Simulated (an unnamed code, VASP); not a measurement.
**Sn12HO23 in VASP and in the unnamed code**

File INCAR:

```
PREC = Accurate
ENCUT = 520
EDIFF = 1E-7
ISMEAR = 0
SIGMA = 0.05
LREAL = Auto
LASPH = T
NELM = 150
ALGO = Normal
ISIF = 2
LWAVE = F
LCHARG = F
ISPIN = 2
MAGMOM = 0 0 0 0 0 0 0.2 0 0 0.2 0 0.2 0.2 0 0 0 0 0 0 0 0 0 0 0 0 0 0 0 0 0 0 0 0 0 0 0
LORBIT = 11
GGA = PE
NBANDS = 182
LUSENCCL = F
```

Contents of KPOINTS:

```
Automatic mesh
0
Gamma
  2 2 1
```

Contents of POSCAR:

```
Sn12HO23
1.0
   -5.3733100000      5.3733100000      1.6162330000
   -5.3733100000     -5.3733100000      1.6162330000
    0.0000000000      0.0000000000      9.6973980000
Sn H O
12 1 23
Direct
    0.1838525682      0.4803374989      0.0565543413
    0.1874477081      0.4834007153      0.3903809089
    0.1865561499      0.4823221543      0.7222823287
    0.4790884578      0.8184835924      0.1167693765
    0.4826289082      0.8178809533      0.4512027926
    0.4815156835      0.8173441375      0.7832520725
    0.5182964035      0.1816564846      0.2162389610
    0.5215934137      0.1833017227      0.5494021527
    0.5197013282      0.1824380543      0.8827373676
    0.8245123213      0.5335099633      0.2841064327
    0.8192919119      0.5192024950      0.6119940140
    0.8208349612      0.5265910876      0.9363899034
    0.6909827180      0.3611799003      0.1490768845
    0.7064972103      0.3843562761      0.4841681743
    0.7047960655      0.3824775941      0.8208760045
    0.3817573633      0.2958588209      0.0533239523
    0.3869086187      0.2999729624      0.3853849107
    0.3869330660      0.2996817132      0.7192932064
    0.6134670544      0.6974010305      0.2800234403
    0.6183228805      0.7016216804      0.6143076909
    0.6136245198      0.6969486434      0.9500894005
    0.2952641149      0.6184744373      0.1808449503
    0.2998100766      0.6186278639      0.5148252558
    0.2947298391      0.6191551392      0.8492760646
    0.0471327273      0.3674990349      0.2656481523
    0.0527473425      0.3648542485      0.5977166778
    0.0474574007      0.3651819924      0.9326260751
    0.3649478860      0.9503611011      0.2816482572
    0.3654072972      0.9513973535      0.6138494943
    0.3639272699      0.9498811658      0.9471730997
    0.9389930951      0.6325307834      0.0721668321
    0.9547352546      0.6449542558      0.4057820832
    0.9525483853      0.6409558981      0.7335898634
    0.6380139030      0.0502913786      0.0516672275
    0.6398711288      0.0520324222      0.3839927642
    0.6386629815      0.0510682705      0.7188801941
```

Input for the unnamed code:

```yaml
crystal:
  lattice:
    - [-5.37331, 5.37331, 1.616233]
    - [-5.37331, -5.37331, 1.616233]
    - [0.0, 0.0, 9.697398]
  atoms:
    - { symbol: Sn, position: [0.1838525682, 0.4803374989, 0.0565543413] }
    - { symbol: Sn, position: [0.1874477081, 0.4834007153, 0.3903809089] }
    - { symbol: Sn, position: [0.1865561499, 0.4823221543, 0.7222823287] }
    - { symbol: Sn, position: [0.4790884578, 0.8184835924, 0.1167693765] }
    - { symbol: Sn, position: [0.4826289082, 0.8178809533, 0.4512027926] }
    - { symbol: Sn, position: [0.4815156835, 0.8173441375, 0.7832520725] }
    - { symbol: Sn, position: [0.5182964035, 0.1816564846, 0.216238961], spin: 0.2 }
    - { symbol: Sn, position: [0.5215934137, 0.1833017227, 0.5494021527] }
    - { symbol: Sn, position: [0.5197013282, 0.1824380543, 0.8827373676] }
    - { symbol: Sn, position: [0.8245123213, 0.5335099633, 0.2841064327], spin: 0.2 }
    - { symbol: Sn, position: [0.8192919119, 0.519202495, 0.611994014] }
    - { symbol: Sn, position: [0.8208349612, 0.5265910876, 0.9363899034], spin: 0.2 }
    - { symbol: H, position: [0.690982718, 0.3611799003, 0.1490768845], spin: 0.2 }
    - { symbol: O, position: [0.7064972103, 0.3843562761, 0.4841681743] }
    - { symbol: O, position: [0.7047960655, 0.3824775941, 0.8208760045] }
    - { symbol: O, position: [0.3817573633, 0.2958588209, 0.0533239523] }
    - { symbol: O, position: [0.3869086187, 0.2999729624, 0.3853849107] }
    - { symbol: O, position: [0.386933066, 0.2996817132, 0.7192932064] }
    - { symbol: O, position: [0.6134670544, 0.6974010305, 0.2800234403] }
    - { symbol: O, position: [0.6183228805, 0.7016216804, 0.6143076909] }
    - { symbol: O, position: [0.6136245198, 0.6969486434, 0.9500894005] }
    - { symbol: O, position: [0.2952641149, 0.6184744373, 0.1808449503] }
    - { symbol: O, position: [0.2998100766, 0.6186278639, 0.5148252558] }
    - { symbol: O, position: [0.2947298391, 0.6191551392, 0.8492760646] }
    - { symbol: O, position: [0.0471327273, 0.3674990349, 0.2656481523] }
    - { symbol: O, position: [0.0527473425, 0.3648542485, 0.5977166778] }
    - { symbol: O, position: [0.0474574007, 0.3651819924, 0.9326260751] }
    - { symbol: O, position: [0.364947886, 0.9503611011, 0.2816482572] }
    - { symbol: O, position: [0.3654072972, 0.9513973535, 0.6138494943] }
    - { symbol: O, position: [0.3639272699, 0.9498811658, 0.9471730997] }
    - { symbol: O, position: [0.9389930951, 0.6325307834, 0.0721668321] }
    - { symbol: O, position: [0.9547352546, 0.6449542558, 0.4057820832] }
    - { symbol: O, position: [0.9525483853, 0.6409558981, 0.7335898634] }
    - { symbol: O, position: [0.638013903, 0.0502913786, 0.0516672275] }
    - { symbol: O, position: [0.6398711288, 0.0520324222, 0.3839927642] }
    - { symbol: O, position: [0.6386629815, 0.0510682705, 0.7188801941] }
magnetization:
  spin_polarized: true
basis:
  ecutwfc: 420
  fft_grid_basis: typed
kpoints:
  mp_grid: { grid: [2, 2, 1] }
hamiltonian:
  xc: pbe
  pseudopotentials: { kind: paw }
scf:
  occupations: { method: gaussian, width: 0.05 }
output:
  forces: true
  stress: false
  eigenvalues: true
  bader: true
  write_density: true
  volumetric_format: npy
  populations: true
```

Alike in both runs: task single point; functional PBE; k mesh 2 × 2 × 1; occupations gaussian, width 0.05 eV; collinear spin.

|  | VASP | unnamed code |
| --- | --- | --- |
| version | VASP 6.6.1 | unnamed code |
| potentials or method | VASP PAW PBE potentials, release 64 (Sn_d, H, O) | scalar-relativistic, plane waves, PAW |
| plane-wave cutoff (eV) | 520 | 420 |
| valence electrons in the cell | 307 | 307 |

The unnamed code gave:

| Item | Value |
| --- | --- |
| gap on the k mesh at the Fermi level (eV) | none |
| rms of the force components (eV/Å) | 0.007 |
| net moment per atom (μB) | 0.00 |

**Question.** What did VASP give for the same quantities?

**Answer.** gap on the k mesh at the Fermi level (eV): none; rms of the force components (eV/Å): 0.019; net moment per atom (μB): 0.00.

Atom by atom the forces differ by 0.020 eV/Å (rms over components). A gap of «none» marks a metal or a gap that the smearing closes. The functional is the same, so the differences come from potentials, cutoffs and numerics. The unnamed code's warnings: filled band counts differ across k points, seeded moment not kept.

The k mesh is coarse, so the values compare programs but aren't converged.

Time and hardware:

- unnamed code: 192 s of wall time on 4 threads of an Arm Neoverse N1, started by `dft run input.yaml --threads 4 --pin off --max-ram 10240MiB --backend cpu --events-out ev --progress --plain --runs-dir out`.

Each run was timed once on a shared host, so it is rough. A run may also have computed things that aren't shown. The unnamed code was a development build.
